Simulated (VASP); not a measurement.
# CuO (P-1) in VASP: single point with r2SCAN

Aim: the single point of CuO with r2SCAN.

All numbers are computed with VASP 6.6.1; they aren't measurements. Logs are shortened: lines on timing, memory, paths and dates and some standing lists are left out, and cuts for length are marked.

## Step 1: The cell of the first run

The typed cell holds 4 atoms: a = 2.880 Å, b = 2.880 Å, c = 5.176 Å, α = 89.81°, β = 89.81°, γ = 89.22°.

## Step 2: Single point, r2SCAN, collinear spin

The input, POSCAR:

```
CuO
1.0
    2.8795009639      0.0000000000      0.0000000000
    0.0390727580      2.8792794796      0.0000000000
    0.0174953863      0.0172449008      5.1763391994
Cu O
2 2
Direct
    0.5000000000      0.0000000000      0.5000000000
    0.0000000000      0.5000000000      0.0000000000
    0.0015760300      0.9983282200      0.2501129000
    0.9984239700      0.0016717800      0.7498871000
```

The input, INCAR.step1:

```
PREC = Accurate
ENCUT = 520
ISMEAR = 0
SIGMA = 0.1
LREAL = F
LASPH = T
NELM = 150
ISPIN = 2
MAGMOM = 1 1 0 0
LMAXMIX = 4
NBANDS = 29
GGA = PE
ALGO = Normal
EDIFF = 1E-4
LWAVE = T
LCHARG = F
```

The input, INCAR.step2:

```
PREC = Accurate
ENCUT = 520
EDIFF = 1E-6
ISMEAR = 0
SIGMA = 0.1
LREAL = F
LASPH = T
NELM = 150
ALGO = Normal
ISIF = 2
LWAVE = F
LCHARG = F
ISPIN = 2
MAGMOM = 1 1 0 0
LORBIT = 11
LMAXMIX = 4
METAGGA = R2SCAN
LMIXTAU = T
NBANDS = 29
ISTART = 1
```

The input, KPOINTS:

```
Automatic mesh
0
Gamma
  6 6 4
```

Potentials or basis: VASP PAW PBE potentials, release 64 (Cu, O).

Run with:

```bash
$ cat potpaw_PBE.64/Cu/POTCAR potpaw_PBE.64/O/POTCAR > POTCAR
$ cp INCAR.step1 INCAR
$ mpirun -np 1 vasp_std > vasp.out
$ cp INCAR.step2 INCAR
$ mpirun -np 1 vasp_std > vasp.out
```

OUTCAR:

```text
PREC = Accurate
   ENCUT = 520
   EDIFF = 1E-6
   ISMEAR = 0
   LREAL = F
   LASPH = T
   NELM = 150
   ISIF = 2
   ISPIN = 2
   LORBIT = 11
   METAGGA = R2SCAN
   ISTART = 1

 ion  position               nearest neighbor table
   1  0.500  0.000  0.500-   3 1.94   4 1.94   3 1.94   4 1.94
   2  0.000  0.500  0.000-   3 1.94   4 1.94   4 1.94   3 1.94
   3  0.002  0.998  0.250-   1 1.94   1 1.94   2 1.94   2 1.94
   4  0.998  0.002  0.750-   1 1.94   1 1.94   2 1.94   2 1.94

  LATTYP: Found a base centered monoclinic cell.
 ALAT       =    11.1169163425
 B/A-ratio  =     0.3638182808
 C/A-ratio  =     0.4656324948
 COS(beta)  =    -0.9295148209

  Lattice vectors:

 A1 = (   2.8620055776,  -0.0172449008,  -5.1763391994)
 A2 = (   0.0215773717,   2.8620345788,  -5.1763391994)
 A3 = (   0.0174953863,   0.0172449008,   5.1763391994)

Analysis of symmetry for initial positions (statically):
=====================================================================
 Subroutine PRICEL returns:
 Original cell was already a primitive cell.

 Routine SETGRP: Setting up the symmetry group for a
 base centered monoclinic supercell.

 Subroutine GETGRP returns: Found  2 space group operations
 (whereof  2 operations were pure point group operations)
 out of a pool of  4 trial point group operations.

The static configuration has the point symmetry S_2 .

Analysis of symmetry for dynamics (positions and initial velocities):
=====================================================================
 Subroutine PRICEL returns:
 Original cell was already a primitive cell.

 Routine SETGRP: Setting up the symmetry group for a
 base centered monoclinic supercell.

 Subroutine GETGRP returns: Found  2 space group operations
 (whereof  2 operations were pure point group operations)
 out of a pool of  4 trial point group operations.

The dynamic configuration has the point symmetry S_2 .

Analysis of structural, dynamic, and magnetic symmetry:
=====================================================================
 Subroutine PRICEL returns:
 Original cell was already a primitive cell.

 Routine SETGRP: Setting up the symmetry group for a
 base centered monoclinic supercell.

 Subroutine GETGRP returns: Found  2 space group operations
 (whereof  2 operations were pure point group operations)
 out of a pool of  4 trial point group operations.

The overall configuration has the point symmetry S_2 .

 Subroutine INISYM returns: Found  2 space group operations
 (whereof  2 operations are pure point group operations),
 and found     1 'primitive' translations

----------------------------------------------------------------------------------------

                                     Primitive cell

  volume of cell :      42.9164

  direct lattice vectors                    reciprocal lattice vectors
     2.879500964  0.000000000  0.000000000     0.347282398 -0.004712735 -0.001158071
     0.039072758  2.879279480  0.000000000     0.000000000  0.347309112 -0.001157055
     0.017495386  0.017244901  5.176339199     0.000000000  0.000000000  0.193186722

  length of vectors
     2.879500964  2.879544582  5.176397491     0.347316304  0.347311040  0.193186722

  position of ions in fractional coordinates (direct lattice)
     0.500000000  0.000000000  0.500000000
     1.000000000  0.500000000  0.000000000
     0.001576030  0.998328220  0.250112900
     0.998423970  0.001671780  0.749887100

  ion indices of the primitive-cell ions
   primitive index   ion index
                 1           1
                 2           2
                 3           3
                 4           4

----------------------------------------------------------------------------------------

 KPOINTS: Automatic mesh

Automatic generation of k-mesh.
 Grid dimensions read from file:
 generate k-points for:    6    6    4

 Generating k-lattice:

  Cartesian coordinates                     Fractional coordinates (reciprocal lattice)
     0.057880400 -0.000785456 -0.000193012     0.166666667  0.000000000  0.000000000
     0.000000000  0.057884852 -0.000192843     0.000000000  0.166666667  0.000000000
     0.000000000  0.000000000  0.048296680     0.000000000  0.000000000  0.250000000

  Length of vectors
     0.057886051  0.057885173  0.048296680

  Shift w.r.t. Gamma in fractional coordinates (k-lattice)
     0.000000000  0.000000000  0.000000000

 Subroutine IBZKPT returns following result:
 ===========================================

 Found     76 irreducible k-points:

 Following reciprocal coordinates:
            Coordinates               Weight
  0.000000  0.000000  0.000000      1.000000
  0.166667  0.000000 -0.000000      2.000000
  0.000000 -0.166667  0.000000      2.000000
  0.333333  0.000000  0.000000      2.000000
  0.000000 -0.333333  0.000000      2.000000
  0.500000  0.000000 -0.000000      1.000000
[... 16 lines left out ...]
  0.000000 -0.166667 -0.250000      2.000000
  0.333333  0.000000  0.250000      2.000000
 [... further k-points ...]
   k-points           NKPTS =     76   k-points in BZ     NKDIM =     76   number of bands    NBANDS=     29
   number of dos      NEDOS =    301   number of ions     NIONS =      4
   total plane-waves  NPLWV =  23040
   dimension x,y,z NGX =    24 NGY =   24 NGZ =   40
   dimension x,y,z NGXF=    48 NGYF=   48 NGZF=   80
   ions per type =               2   2
   NGX,Y,Z   is equivalent  to a cutoff of  13.86, 13.86, 12.85 a.u.
   NGXF,Y,Z  is equivalent  to a cutoff of  27.71, 27.71, 25.69 a.u.
 SYSTEM =  unknown system
   PREC   = accura    normal or accurate (medium, high low for compatibility)
   ISTART =      1    job   : 0-new  1-cont  2-samecut
   ICHARG =      0    charge: 1-file 2-atom 10-const
   ISPIN  =      2    spin polarized calculation?
   LNONCOLLINEAR =      F non collinear calculations
   LSORBIT =      F    spin-orbit coupling
   LASPH  =      T    aspherical Exc in radial PAW
   ENCUT  =  520.0 eV  38.22 Ry    6.18 a.u.   5.35  5.35  9.62*2*pi/ulx,y,z
   NELM   =    150;   NELMIN=  2; NELMDL=  0     # of ELM steps
   EDIFF  = 0.1E-05   stopping-criterion for ELM
   LREAL  =      F    real-space projection
   EDIFFG = 0.1E-04   stopping-criterion for IOM
   NSW    =      0    number of steps for IOM
   IBRION =     -1    ionic relax: 0-MD 1-quasi-New 2-CG
   NFREE  =      0    steps in history (QN), initial steepest desc. (CG)
   ISIF   =      2    stress and relaxation
   ISYM   =      2    0-nonsym 1-usesym 2-fastsym
   POTIM  = 0.5000    time-step for ionic-motion
   TEBEG  =    0.0;   TEEND  =   0.0 temperature during run
   PSTRESS=    0.0 pullay stress
   NELECT =      34.0000    total number of electrons
   NUPDOWN=      -1.0000    fix difference up-down
   EMIN   =  10.00;   EMAX   =-10.00  energy-range for DOS
   EFERMI =   0.00;   METHOD = LEGACY
   ISMEAR =     0;   SIGMA  =   0.10  broadening in eV -4-tet -1-fermi 0-gaus
   EFERMI_NEDOS =   21; number of points for ismear=-14 and -15
   IALGO  =     38    algorithm
   IMIX   =      4    mixing-type and parameters
     AMIX     =   0.40;   BMIX     =  1.00
     AMIX_MAG =   1.60;   BMIX_MAG =  1.00
  volume/ion in A,a.u.               =      10.73        72.40
  Fermi-wavevector in a.u.,A,eV,Ry     =   1.514816  2.862587 31.220846  2.294667
  Thomas-Fermi vector in A             =   2.624423
   LORBIT       =     11    0 simple, 1 ext, 2 COOP (PROOUT), +10 PAW based schemes
   METAGGA = R2SCAN    functional components
   LHFCALC =     F    Hartree Fock is set to
   AEXX    =    0.0000 exact exchange contribution
   IVDW    =     0    specifies the selected vdW correction
   LEPSILON=     F    determine dielectric tensor
   LRPA    =     F    only Hartree local field effects (RPA)
 spin polarized calculation
 Gauss-broadening in eV      SIGMA  =   0.10
  energy-cutoff  :      520.00
  volume of cell :       42.92
 maximum number of plane-waves:      1170
 NGX is ok and might be reduce to    24

 number of electron      33.9999982 magnetization       0.0000480

 Free energy of the ion-electron system (eV)
  ---------------------------------------------------
  ext. energy  EPLUGINS =         0.00000000
  ---------------------------------------------------
  free energy    TOTEN  =       -36.48740376 eV

  energy without entropy =      -36.47899807  energy(sigma->0) =      -36.48320092

 E-fermi :   5.1002     XC(G=0): -12.2027

 val. band max:        5.0987671744   @ k =   0.3333   0.1667   0.5000
 cond. band min:       5.1009186641   @ k =  -0.1667  -0.3333   0.5000
 fundamental gap:      0.0021514896
 Fermi energy:         5.1001955984

 spin component 1

 k-point     1 :       0.0000    0.0000    0.0000
  band No.  band energies     occupation
      1     -16.0919      1.00000
      2     -14.8257      1.00000
      3      -3.5338      1.00000
      4      -0.6867      1.00000
      5      -0.6590      1.00000
      6       1.0696      1.00000
[... 757 lines left out ...]
     28      23.8330      0.00000
     29      26.2047      0.00000

 [... further k-points ...]

 spin component 2

 k-point     1 :       0.0000    0.0000    0.0000
  band No.  band energies     occupation
      1     -16.0919      1.00000
      2     -14.8257      1.00000
      3      -3.5338      1.00000
      4      -0.6867      1.00000
      5      -0.6590      1.00000
      6       1.0696      1.00000
[... 757 lines left out ...]
     28      23.8330      0.00000
     29      26.2047      0.00000

 [... further k-points ...]

------------------------ aborting loop because EDIFF is reached ----------------------------------------

  FORCE on cell =-STRESS in cart. coord.  units (eV):
  Direction    XX          YY          ZZ          XY          YZ          ZX
  --------------------------------------------------------------------------------------
  -------------------------------------------------------------------------------------
  Total        0.2104992      0.2003516     -0.3060931     -0.0085217      0.0007343     -0.0031754
  in kB        7.8584576      7.4796225    -11.4272137     -0.3181376      0.0274118     -0.1185468
  external PRESSURE =       1.3036222 kB  Pullay stress =       0.0000000 kB

 VOLUME and BASIS-vectors are now :
 -----------------------------------------------------------------------------
  energy-cutoff  :      520.00
  volume of cell :       42.92
      direct lattice vectors                 reciprocal lattice vectors
     2.879500964  0.000000000  0.000000000     0.347282398 -0.004712735 -0.001158071
     0.039072758  2.879279480  0.000000000     0.000000000  0.347309112 -0.001157055
     0.017495386  0.017244901  5.176339199     0.000000000  0.000000000  0.193186722

 POSITION                                       TOTAL-FORCE (eV/Angst)
 -----------------------------------------------------------------------------------
      1.44850      0.00862      2.58817        -0.000000      0.000000      0.000000
      0.01954      1.43964      0.00000        -0.000000      0.000000      0.000000
      0.04792      2.87878      1.29467        -0.004582      0.006223     -0.009868
      2.88815      0.01775      3.88167         0.004582     -0.006223      0.009868
 -----------------------------------------------------------------------------------
    total drift:                                0.000000     -0.000000     -0.000000

  FREE ENERGIE OF THE ION-ELECTRON SYSTEM (eV)
  ---------------------------------------------------
  free  energy   TOTEN  =       -36.4874037628 eV

  energy  without entropy=      -36.4789980690  energy(sigma->0) =      -36.48320092

 total charge

# of ion       s       p       d       tot
------------------------------------------
    1        0.401   0.421   9.137   9.959
    2        0.400   0.420   9.137   9.958
    3        1.581   3.418   0.000   4.999
    4        1.581   3.418   0.000   4.999
--------------------------------------------------
tot          3.962   7.677  18.275  29.914

 magnetization (x)

# of ion       s       p       d       tot
------------------------------------------
    1       -0.000   0.000   0.000   0.000
    2       -0.000  -0.000   0.000   0.000
    3        0.000   0.000   0.000   0.000
    4        0.000   0.000   0.000   0.000
--------------------------------------------------
tot          0.000   0.000   0.000   0.000
```

It took 6.3 min on 1 thread of Intel Xeon Platinum 8488C (Sapphire Rapids), shared host; peak memory 0.27 GiB.

Results:

| Item | Value |
| --- | --- |
| Free energy | -36.4874 eV |
| Pressure | 0.1 GPa |
| Largest force | 0.013 eV/Å |
| Band gap on the k mesh | zero (filled and empty bands overlap) |
| Net moment | 0.00 μB per cell |
| Valence electrons inside the program's atomic spheres | Cu 9.96; O 5.00 |

Forces on the atoms (eV/Å):
```
Cu   0.000  0.000  0.000
Cu   0.000  0.000  0.000
O   -0.005  0.006 -0.010
O    0.005 -0.006  0.010
```

Stress tensor (GPa, compression positive):
```
 0.79 -0.03 -0.01
-0.03  0.75  0.00
-0.01  0.00 -1.14
```

Levels at points of the mesh, in eV from the Fermi level:
Spin up:
| k point | band 15 | band 16 | band 17 | band 18 | band 19 | band 20 |
| --- | --- | --- | --- | --- | --- | --- |
| (0.00, 0.00, 0.00) | -2.57 | -2.28 | 0.64 | 0.68 | 1.77 | 6.65 |
| (0.50, 0.00, 0.00) | -1.78 | -1.71 | 0.22 | 0.45 | 3.84 | 6.45 |
| (0.00, 0.50, 0.00) | -1.78 | -1.71 | 0.22 | 0.45 | 3.84 | 6.45 |
| (0.50, 0.50, 0.00) | -1.63 | -1.37 | -1.36 | 1.22 | 2.43 | 7.49 |
| (0.00, 0.00, 0.50) | -1.75 | -1.75 | 0.09 | 0.09 | 3.89 | 3.89 |
| (0.50, 0.00, 0.50) | -2.26 | -2.00 | -0.15 | 0.66 | 4.56 | 6.39 |
| (0.00, 0.50, 0.50) | -2.25 | -2.00 | -0.15 | 0.67 | 4.57 | 6.38 |
| (0.50, 0.50, 0.50) | -1.60 | -1.60 | -0.46 | -0.46 | 4.29 | 4.29 |
Spin down:
```tsv
k point	band 13	band 14	band 15	band 16	band 17	band 18	band 19	band 20	band 21	band 22
(0.00, 0.00, 0.00)	-2.66	-2.65	-2.57	-2.28	0.64	0.68	1.77	6.65	7.79	14.22
(0.50, 0.00, 0.00)	-2.58	-2.16	-1.78	-1.71	0.22	0.45	3.84	6.45	7.14	11.77
(0.00, 0.50, 0.00)	-2.57	-2.16	-1.78	-1.71	0.22	0.45	3.84	6.45	7.14	11.77
(0.50, 0.50, 0.00)	-2.64	-2.63	-1.63	-1.37	-1.36	1.22	2.43	7.49	10.40	10.67
(0.00, 0.00, 0.50)	-2.61	-2.61	-1.75	-1.75	0.09	0.09	3.89	3.89	12.22	12.22
(0.50, 0.00, 0.50)	-2.72	-2.65	-2.26	-2.00	-0.15	0.66	4.56	6.39	8.89	9.69
(0.00, 0.50, 0.50)	-2.72	-2.64	-2.25	-2.00	-0.15	0.67	4.57	6.38	8.89	9.70
(0.50, 0.50, 0.50)	-2.21	-2.21	-1.60	-1.60	-0.46	-0.46	4.29	4.29	11.51	11.52
```

Caveat: the k points lie up to 0.36 Å⁻¹ apart, too coarse for converged energies and pressures of a metal; the PAW data sets were made with another functional, which shifts forces and pressure a little; semilocal functionals often make such compounds metallic where correlation or magnetic order opens a gap, which also shifts bond lengths. With open d or f shells a metallic result of r2SCAN can be an artefact of self-interaction; +U or a hybrid may open a gap.
